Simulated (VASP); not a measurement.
# Ga2SnO4 (P3m1) in VASP: relaxation of cell and atoms with PBE

Aim: the relaxation of cell and atoms of Ga2SnO4 with PBE.

Everything below comes from runs of VASP 6.6.1. Logs are shortened: lines on timing, memory, paths and dates and some standing lists are left out, and cuts for length are marked.

### 1 The cell of the first run

The structure is trigonal, space group P3m1 (No. 156). The conventional cell has a = 3.001 Å, b = 3.001 Å, c = 12.017 Å, α = 90.00°, β = 90.00°, γ = 120.00°. Within 3.1 Å of Ga (site symmetry 3m) lie 6 O at 2.18 to 2.22 Å and 6 Ga at 3.00 Å and 1 Sn at 3.01 Å. Within 3.1 Å of Ga (site symmetry 3m) lie 6 O at 2.18 to 2.21 Å and 6 Ga at 3.00 Å. Sn (site symmetry 3m) has 4 O at 2.12 to 2.37 Å within 2.8 Å. O (site symmetry 3m) has 1 Sn at 2.12 Å and 3 Ga at 2.21 Å and 1 O at 2.71 Å within 2.8 Å. Within 3.1 Å of O (site symmetry 3m) lie 3 Ga at 2.22 Å and 3 Sn at 2.37 Å and 7 O at 2.73 to 3.00 Å. O (site symmetry 3m) has 3 Ga at 2.18 Å and 7 O at 2.73 to 3.00 Å within 3.1 Å. O (site symmetry 3m) has 3 Ga at 2.18 Å and 7 O at 2.71 to 3.00 Å within 3.1 Å.

The cell was generated, and may not be a known phase.

### 2 Relaxation of cell and atoms, PBE

Input file INCAR:

```
ALGO = Normal
EDIFF = 1E-7
EDIFFG = -0.08
ENCUT = 600
GGA = PE
GGA_COMPAT = False
IBRION = 2
ISIF = 3
ISMEAR = 0
LASPH = True
LCHARG = False
LREAL = False
LWAVE = False
NELM = 120
NELMIN = 4
NSW = 36
PREC = Accurate
SIGMA = 0.15
```

Input file KPOINTS:

```
k-points
0
Gamma
  5 5 1
```

Input file POSCAR:

```
Ga2SnO4
1.0
    3.0009078300      0.0000000000      0.0000000000
   -1.5004539100      2.5988624100      0.0000000000
    0.0000000000      0.0000000000     12.0173772900
Ga Sn O
2 1 4
Direct
    0.0000000000      0.0000000000      0.7731968200
    0.6666666700      0.3333333300      0.2312133200
    0.0000000000      0.0000000000      0.5224463300
    0.0000000000      0.0000000000      0.3456200100
    0.6666666700      0.3333333300      0.6571411500
    0.6666666700      0.3333333300      0.8839270500
    0.0000000000      0.0000000000      0.1204553200
```

Potentials or basis: VASP PAW PBE potentials, release 64 (Ga_d, Sn_d, O).

Started as:

```
cat potpaw_PBE.64/Ga_d/POTCAR potpaw_PBE.64/Sn_d/POTCAR potpaw_PBE.64/O/POTCAR > POTCAR
mpirun -np 1 vasp_std > vasp.out
```

OUTCAR:

```text
EDIFF = 1E-7
   EDIFFG = -0.08
   ENCUT = 600
   GGA = PE
   IBRION = 2
   ISIF = 3
   ISMEAR = 0
   LASPH = True
   LREAL = False
   NELM = 120
   NELMIN = 4
   NSW = 36
   PREC = Accurate

 ion  position               nearest neighbor table
   1  0.000  0.000  0.773-   6 2.18   6 2.18   6 2.18   5 2.22   5 2.22   5 2.22   3 3.01
   2  0.667  0.333  0.231-   7 2.18   7 2.18   7 2.18   4 2.21   4 2.21   4 2.21
   3  0.000  0.000  0.522-   4 2.12   5 2.37   5 2.37   5 2.37   1 3.01
   4  0.000  0.000  0.346-   3 2.12   2 2.21   2 2.21   2 2.21
   5  0.667  0.333  0.657-   1 2.22   1 2.22   1 2.22   3 2.37   3 2.37   3 2.37
   6  0.667  0.333  0.884-   1 2.18   1 2.18   1 2.18
   7  0.000  0.000  0.120-   2 2.18   2 2.18   2 2.18

  LATTYP: Found a hexagonal cell.
 ALAT       =     3.0009078300
 C/A-ratio  =     4.0045806039

  Lattice vectors:

 A1 = (   3.0009078300,   0.0000000000,   0.0000000000)
 A2 = (  -1.5004539100,   2.5988624100,   0.0000000000)
 A3 = (   0.0000000000,   0.0000000000,  12.0173772900)

Analysis of symmetry for initial positions (statically):
=====================================================================
 Subroutine PRICEL returns:
 Original cell was already a primitive cell.

 Routine SETGRP: Setting up the symmetry group for a
 hexagonal supercell.

 Subroutine GETGRP returns: Found  6 space group operations
 (whereof  6 operations were pure point group operations)
 out of a pool of 24 trial point group operations.

The static configuration has the point symmetry C_3v.

Analysis of symmetry for dynamics (positions and initial velocities):
=====================================================================
 Subroutine PRICEL returns:
 Original cell was already a primitive cell.

 Routine SETGRP: Setting up the symmetry group for a
 hexagonal supercell.

 Subroutine GETGRP returns: Found  6 space group operations
 (whereof  6 operations were pure point group operations)
 out of a pool of 24 trial point group operations.

The dynamic configuration has the point symmetry C_3v.

 Subroutine INISYM returns: Found  6 space group operations
 (whereof  6 operations are pure point group operations),
 and found     1 'primitive' translations

----------------------------------------------------------------------------------------

                                     Primitive cell

  volume of cell :      93.7229

  direct lattice vectors                    reciprocal lattice vectors
     3.000907830  0.000000000  0.000000000     0.333232494  0.192391870  0.000000000
    -1.500453910  2.598862410  0.000000000     0.000000000  0.384783741  0.000000000
     0.000000000  0.000000000 12.017377290     0.000000000  0.000000000  0.083212832

  length of vectors
     3.000907830  3.000907823 12.017377290     0.384783740  0.384783741  0.083212832

  position of ions in fractional coordinates (direct lattice)
     0.000000000  0.000000000  0.773196820
     0.666666670  0.333333330  0.231213320
     0.000000000  0.000000000  0.522446330
     0.000000000  0.000000000  0.345620010
     0.666666670  0.333333330  0.657141150
     0.666666670  0.333333330  0.883927050
     0.000000000  0.000000000  0.120455320

  ion indices of the primitive-cell ions
   primitive index   ion index
                 1           1
                 2           2
                 3           3
                 4           4
                 5           5
                 6           6
                 7           7

----------------------------------------------------------------------------------------

 KPOINTS: k-points

Automatic generation of k-mesh.
 Grid dimensions read from file:
 generate k-points for:    5    5    1

 Generating k-lattice:

  Cartesian coordinates                     Fractional coordinates (reciprocal lattice)
     0.066646499  0.038478374  0.000000000     0.200000000  0.000000000  0.000000000
     0.000000000  0.076956748  0.000000000     0.000000000  0.200000000  0.000000000
     0.000000000  0.000000000  0.083212832     0.000000000  0.000000000  1.000000000

  Length of vectors
     0.076956748  0.076956748  0.083212832

  Shift w.r.t. Gamma in fractional coordinates (k-lattice)
     0.000000000  0.000000000  0.000000000

 Subroutine IBZKPT returns following result:
 ===========================================

 Found      5 irreducible k-points:

 Following reciprocal coordinates:
            Coordinates               Weight
  0.000000  0.000000  0.000000      1.000000
  0.200000  0.000000  0.000000      6.000000
  0.400000  0.000000  0.000000      6.000000
  0.200000  0.200000  0.000000      6.000000
  0.400000  0.200000  0.000000      6.000000
   k-points           NKPTS =      5   k-points in BZ     NKDIM =      5   number of bands    NBANDS=     38
   number of dos      NEDOS =    301   number of ions     NIONS =      7
   total plane-waves  NPLWV =  55296
   dimension x,y,z NGX =    24 NGY =   24 NGZ =   96
   dimension x,y,z NGXF=    48 NGYF=   48 NGZF=  192
   ions per type =               2   1   4
   NGX,Y,Z   is equivalent  to a cutoff of  13.30, 13.30, 13.28 a.u.
   NGXF,Y,Z  is equivalent  to a cutoff of  26.59, 26.59, 26.56 a.u.
 SYSTEM =  unknown system
   PREC   = accura    normal or accurate (medium, high low for compatibility)
   ISTART =      0    job   : 0-new  1-cont  2-samecut
   ICHARG =      2    charge: 1-file 2-atom 10-const
   ISPIN  =      1    spin polarized calculation?
   LNONCOLLINEAR =      F non collinear calculations
   LSORBIT =      F    spin-orbit coupling
   LASPH  =      T    aspherical Exc in radial PAW
   ENCUT  =  600.0 eV  44.10 Ry    6.64 a.u.   5.99  5.99 24.00*2*pi/ulx,y,z
   NELM   =    120;   NELMIN=  4; NELMDL= -5     # of ELM steps
   EDIFF  = 0.1E-06   stopping-criterion for ELM
   LREAL  =      F    real-space projection
   EDIFFG = -.8E-01   stopping-criterion for IOM
   NSW    =     36    number of steps for IOM
   IBRION =      2    ionic relax: 0-MD 1-quasi-New 2-CG
   NFREE  =      1    steps in history (QN), initial steepest desc. (CG)
   ISIF   =      3    stress and relaxation
   ISYM   =      2    0-nonsym 1-usesym 2-fastsym
   POTIM  = 0.5000    time-step for ionic-motion
   TEBEG  =    0.0;   TEEND  =   0.0 temperature during run
   PSTRESS=    0.0 pullay stress
   NELECT =      64.0000    total number of electrons
   NUPDOWN=      -1.0000    fix difference up-down
   EMIN   =  10.00;   EMAX   =-10.00  energy-range for DOS
   EFERMI =   0.00;   METHOD = LEGACY
   ISMEAR =     0;   SIGMA  =   0.15  broadening in eV -4-tet -1-fermi 0-gaus
   EFERMI_NEDOS =   21; number of points for ismear=-14 and -15
   IALGO  =     38    algorithm
   IMIX   =      4    mixing-type and parameters
     AMIX     =   0.40;   BMIX     =  1.00
     AMIX_MAG =   1.60;   BMIX_MAG =  1.00
  volume/ion in A,a.u.               =      13.39        90.35
  Fermi-wavevector in a.u.,A,eV,Ry     =   1.441627  2.724280 28.276835  2.078289
  Thomas-Fermi vector in A             =   2.560238
   LORBIT       =      0    0 simple, 1 ext, 2 COOP (PROOUT), +10 PAW based schemes
   GGA     = PE    functional components
   LHFCALC =     F    Hartree Fock is set to
   AEXX    =    0.0000 exact exchange contribution
   IVDW    =     0    specifies the selected vdW correction
   LEPSILON=     F    determine dielectric tensor
   LRPA    =     F    only Hartree local field effects (RPA)
 conjugate gradient relaxation of ions
 non-spin polarized calculation
 Gauss-broadening in eV      SIGMA  =   0.15
  energy-cutoff  :      600.00
  volume of cell :       93.72
 maximum number of plane-waves:      3156
 NGX is ok and might be reduce to    24
   NGX = 11   NGY = 11   NGZ = 49

--------------------------------------- Ionic step        1  -------------------------------------------

 number of electron      64.0000016 magnetization

 Free energy of the ion-electron system (eV)
  ---------------------------------------------------
  ext. energy  EPLUGINS =         0.00000000
  ---------------------------------------------------
  free energy    TOTEN  =       -34.54851424 eV

  energy without entropy =      -34.50791875  energy(sigma->0) =      -34.52821649

------------------------ aborting loop because EDIFF is reached ----------------------------------------

  FORCE on cell =-STRESS in cart. coord.  units (eV):
  Direction    XX          YY          ZZ          XY          YZ          ZX
  --------------------------------------------------------------------------------------
  -------------------------------------------------------------------------------------
  Total       -0.5230944     -0.5230944     -7.3705586     -0.0000000      0.0000000     -0.0000000
  in kB       -8.9422128     -8.9422127   -125.9984908     -0.0000000      0.0000000     -0.0000000
  external PRESSURE =     -47.9609721 kB  Pullay stress =       0.0000000 kB
[... 272 lines left out ...]
  energy  without entropy=      -37.0099428418  energy(sigma->0) =      -37.00996245

--------------------------------------- Ionic step        8  -------------------------------------------

 number of electron      64.0000017 magnetization

 Free energy of the ion-electron system (eV)
  ---------------------------------------------------
  ext. energy  EPLUGINS =         0.00000000
  ---------------------------------------------------
  free energy    TOTEN  =       -37.01151860 eV

  energy without entropy =      -37.01148329  energy(sigma->0) =      -37.01150095

 E-fermi :   4.7948     XC(G=0): -10.7359

 val. band max:        4.3963091607   @ k =   0.2000   0.2000   0.0000
 cond. band min:       5.1930889296   @ k =   0.4000   0.2000   0.0000
 fundamental gap:      0.7967797689
 Fermi energy:         4.7947682456

 k-point     1 :       0.0000    0.0000    0.0000
  band No.  band energies     occupation
      1     -16.9316      2.00000
      2     -16.8358      2.00000
      3     -16.8358      2.00000
      4     -16.5098      2.00000
      5     -16.5098      2.00000
      6     -15.0320      2.00000
[... 30 lines left out ...]
     37      12.8610      0.00000
     38      14.9156      0.00000

 k-point     2 :       0.2000    0.0000    0.0000
  band No.  band energies     occupation
      1     -16.9138      2.00000
      2     -16.8050      2.00000
      3     -16.7077      2.00000
      4     -16.6098      2.00000
      5     -16.5267      2.00000
      6     -14.7624      2.00000
[... 30 lines left out ...]
     37      11.8237      0.00000
     38      12.9710      0.00000

 k-point     3 :       0.4000    0.0000    0.0000
  band No.  band energies     occupation
      1     -16.9990      2.00000
      2     -16.7545      2.00000
      3     -16.6462      2.00000
      4     -16.5544      2.00000
      5     -16.4935      2.00000
      6     -14.3486      2.00000
[... 30 lines left out ...]
     37      10.8605      0.00000
     38      11.7131      0.00000

 k-point     4 :       0.2000    0.2000    0.0000
  band No.  band energies     occupation
      1     -16.8643      2.00000
      2     -16.7806      2.00000
      3     -16.7027      2.00000
      4     -16.5723      2.00000
      5     -16.5564      2.00000
      6     -14.4269      2.00000
[... 30 lines left out ...]
     37      11.1872      0.00000
     38      11.5873      0.00000

 k-point     5 :       0.4000    0.2000    0.0000
  band No.  band energies     occupation
      1     -16.8717      2.00000
      2     -16.7447      2.00000
      3     -16.6363      2.00000
      4     -16.6116      2.00000
      5     -16.5567      2.00000
      6     -14.2367      2.00000
[... 64 lines left out ...]
  FREE ENERGIE OF THE ION-ELECTRON SYSTEM (eV)
  ---------------------------------------------------
  free  energy   TOTEN  =       -37.0115185982 eV

  energy  without entropy=      -37.0114832929  energy(sigma->0) =      -37.01150095

 reached required accuracy - stopping structural energy minimisation
```

Wall time 2.9 min (1 thread of Intel Xeon (Emerald Rapids), shared host); peak memory 0.24 GiB.

What came out:

- Free energy: -37.0115 eV
- Relaxed volume: 13.19 Å³/atom
- Relaxed cell: a = 3.007 Å, b = 3.007 Å, c = 11.790 Å, α = 90.00°, β = 90.00°, γ = 120.00°
- Space group after relaxing (to 0.1 Å): P3m1 (No. 156)
- Energy gained by relaxing: 351.9 meV/atom
- Ionic steps: 8
- Pressure after relaxing: -0.1 GPa
- Largest force after relaxing: 0.032 eV/Å
- Band gap on the k mesh: 0.80 eV (least direct gap 0.91 eV)

Forces in eV/Å, atoms in the order of the input:
```
Ga   0.000  0.000  0.027
Ga   0.000  0.000 -0.016
Sn   0.000  0.000 -0.032
O    0.000  0.000 -0.025
O    0.000  0.000  0.006
O    0.000  0.000  0.021
O    0.000  0.000  0.019
```

Stress tensor (GPa, compression positive):
```
-0.12  0.00  0.00
 0.00 -0.12  0.00
 0.00  0.00  0.04
```

The path:
```
step  energy change (eV)  largest force (eV/Å)  pressure (GPa)  volume (Å³)
   1              0.0000                5.3914           -4.80        93.72
   2             -2.2441                1.2764            6.77        88.32
   3             -2.2609                1.4759            5.40        88.69
   4             -2.4103                0.8237           -0.43        93.42
   5             -2.4534                0.4631            1.09        91.83
   6             -2.4600                0.2120           -0.95        92.92
   7             -2.4615                0.1363           -0.38        92.59
   8             -2.4630                0.0321           -0.07        92.35
```

Final structure:
```
Ga Sn O
1.0
     3.00748    0.00000    0.00000
    -1.50374    2.60455    0.00000
     0.00000    0.00000   11.79024
Ga Sn O
2 1 4
Cartesian
  0.0000 0.0000 9.3965
  1.5037 0.8682 2.5666
  0.0000 0.0000 6.0626
  0.0000 0.0000 3.9574
  1.5037 0.8682 7.8036
  1.5037 0.8682 10.2415
  0.0000 0.0000 1.6386
```

Levels at points of the mesh, in eV from the valence-band top:
| k point | band 29 | band 30 | band 31 | band 32 | band 33 | band 34 | band 35 | band 36 |
| --- | --- | --- | --- | --- | --- | --- | --- | --- |
| (0.00, 0.00, 0.00) | -1.23 | -0.76 | -0.53 | -0.53 | 1.11 | 2.04 | 4.49 | 6.73 |

Caveat: the k points lie up to 0.53 Å⁻¹ apart in the final cell; semilocal functionals underestimate gaps, and a narrow one can read as zero; spin-orbit coupling is left out, which moves the levels of the heavy elements; the relaxation stopped at a loose force limit of 0.08 eV/Å, so its end isn't a converged minimum.
